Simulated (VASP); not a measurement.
Write the native input for VASP 6.6.1 that does the following.

| Property | Result |
| --- | --- |
| Task | relaxation of shape and atoms at fixed volume |
| Functional | r2SCAN |
| Potentials or basis | VASP PAW PBE potentials, release 64 (C) |
| Cutoff | 660 eV |
| k mesh | 18 × 18 × 18 |
| Occupations | gaussian, width 0.02 eV |
| Spin | no spin polarisation |
| Dipole correction | no |
| Further INCAR settings | ALGO = Normal; EDIFF = 1e-07; IBRION = 2; EDIFFG = -0.01; NSW = 50; ISIF = 4 |

The system is C.

```
C
1.0
     1.24007    0.71596    3.55392
    -1.24007    0.71596    3.55392
     0.00000   -1.43192    3.55392
C
2
Cartesian
  0.0000 0.0000 8.8851
  0.0000 0.0000 1.7767
```

These files were run (other wordings do the same):

POSCAR

```
C
1.0
    1.2400749071      0.7159575815      3.5539230207
   -1.2400749071      0.7159575815      3.5539230207
    0.0000000000     -1.4319151629      3.5539230207
C
2
Direct
    0.8333575719      0.8333575719      0.8333575719
    0.1666424281      0.1666424281      0.1666424281
```

INCAR.step1

```
SYSTEM = C
ALGO = Normal
EDIFF = 1E-5
EDIFFG = -0.005
ENCUT = 660
GGA = PE
GGA_COMPAT = .False.
IBRION = 2
ISIF = 3
ISMEAR = 0
LASPH = .True.
LCHARG = .False.
LREAL = .False.
LWAVE = .True.
NELM = 120
NELMIN = 4
NSW = 100
PREC = Accurate
SIGMA = 0.02
```

INCAR.step2

```
SYSTEM = C
ALGO = Normal
EDIFF = 1E-7
EDIFFG = -0.01
ENCUT = 660
GGA_COMPAT = .False.
IBRION = 2
ISIF = 4
ISMEAR = 0
ISTART = 1
LASPH = .True.
LCHARG = .False.
LMIXTAU = .True.
LREAL = .False.
LWAVE = .False.
METAGGA = R2SCAN
NELM = 120
NELMIN = 4
NSW = 50
PREC = Accurate
SIGMA = 0.02
```

KPOINTS

```
k-points
0
Gamma
  18 18 18
  0 0 0
```

Potentials or basis: VASP PAW PBE potentials, release 64 (C).

The run is started by

```sh
$ cat potpaw_PBE.64/C/POTCAR > POTCAR
$ cp INCAR.step1 INCAR
$ mpirun -np 1 vasp_std > vasp.out
$ cp INCAR.step2 INCAR
$ mpirun -np 1 vasp_std > vasp.out
```

It gave:

- Energy gained by relaxing: 5.5 meV/atom
- Ionic steps: 3
- Pressure after relaxing: -1.0 GPa

Caveat: the PAW data sets were made with another functional, which shifts forces and pressure a little.

Run time: 91 min on 1 thread of Oxide Virtual Turin-like Processor (shared host), peak memory 0.23 GiB.
